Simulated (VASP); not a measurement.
Mg:

```
Mg
1.0
     5.25708    0.00000    0.00000
     0.00000    5.71404    0.00000
    -2.35809    0.00000    5.19838
Mg
6
Direct
  0.00000 0.00000 0.00000
  0.00000 0.50000 0.50000
  0.42500 0.36000 0.26500
  0.57500 0.86000 0.23500
  0.57500 0.64000 0.73500
  0.42500 0.14000 0.76500
```

| Quantity | Value |
| --- | --- |
| Program | VASP 6.6.1 |
| Task | relaxation of cell and atoms |
| Functional | PBE |
| Potentials or basis | VASP PAW PBE potentials, release 64 (Mg) |
| Cutoff | 600 eV |
| k mesh | 4 × 4 × 4 |
| Occupations | gaussian, width 0.1 eV |
| Spin | no spin polarisation |

At the start: pressure 1.2 GPa; volume 26.03 Å³/atom.

Problem. How do energy, volume and symmetry change on relaxing?

Solution. Over 32 steps the energy falls by 251.7 meV/atom and the volume is 23.11 Å³/atom (-11.2 %); space group P2_1/c (No. 14, to 0.1 Å) before, I4/mmm (No. 139, to 0.1 Å).

Step by step:
| step | energy change (eV) | largest force (eV/Å) | pressure (GPa) | volume (Å³) |
| --- | --- | --- | --- | --- |
| 1 | 0.0000 | 0.5029 | 1.22 | 156.16 |
| 2 | -0.2253 | 0.4330 | -0.14 | 160.53 |
| 3 | -0.2887 | 0.4219 | -0.96 | 164.13 |
| 4 | -0.2933 | 0.4221 | -1.11 | 164.96 |
| 5 | -0.3774 | 0.4693 | -0.63 | 160.57 |
| 6 | -0.5108 | 0.6236 | 1.39 | 147.66 |
| 7 | -0.5629 | 0.6176 | 1.37 | 146.98 |
| 8 | -0.7103 | 0.5883 | 1.38 | 144.94 |
| 9 | -0.9237 | 0.4861 | 1.69 | 140.79 |
| 10 | -0.4717 | 0.9589 | 4.62 | 132.23 |
| 11 | -0.9383 | 0.4485 | 1.96 | 139.48 |
| 12 | -0.9411 | 0.4339 | 2.18 | 138.45 |
| 13 | -1.0787 | 0.3789 | 0.45 | 143.66 |
| 14 | -1.1239 | 0.3632 | -1.07 | 149.62 |
| 15 | -1.1836 | 0.3668 | -0.79 | 147.28 |
| 16 | -1.3012 | 0.3491 | 0.42 | 140.28 |
| 17 | -0.9493 | 0.1524 | 4.95 | 126.31 |
| 18 | -1.2945 | 0.3645 | 0.83 | 138.67 |
| 19 | -1.3520 | 0.2733 | 0.54 | 139.02 |
| 20 | -1.4365 | 0.1914 | -0.11 | 140.05 |
| 21 | -1.4379 | 0.2146 | -0.17 | 140.20 |
| 22 | -1.4630 | 0.1827 | -0.10 | 139.50 |
| 23 | -1.4790 | 0.1455 | 0.10 | 138.54 |
| 24 | -1.4363 | 0.0973 | 0.71 | 136.47 |
| 25 | -1.4805 | 0.1353 | 0.17 | 138.24 |
| 26 | -1.4919 | 0.0915 | -0.06 | 139.05 |
| 27 | -1.4978 | 0.0543 | -0.36 | 140.18 |
| 28 | -1.5047 | 0.0618 | -0.04 | 138.92 |
| 29 | -1.5052 | 0.0696 | 0.06 | 138.53 |
| 30 | -1.5072 | 0.0550 | 0.02 | 138.64 |
| 31 | -1.5085 | 0.0299 | -0.07 | 138.86 |
| 32 | -1.5099 | 0.0240 | -0.03 | 138.65 |

Final structure:
```
Mg
1.0
     5.50612    0.00000   -0.05515
     0.00000    5.42316    0.00000
    -2.45713    0.00000    4.66797
Mg
6
Cartesian
  -2.4571 0.0000 4.6680
  -1.2286 2.7116 2.3340
  1.4253 2.6693 0.7592
  2.8522 5.3808 1.5196
  1.6236 2.7539 3.8536
  0.1968 0.0423 3.0932
```

The PBE cell relaxation behind this (6 atoms in its input) needed 31 min (wall time) on one MPI rank of virtual AMD Turin. Launch command: `mpirun -np 1 vasp_std > vasp.out`. The host was shared, so the time is rough.
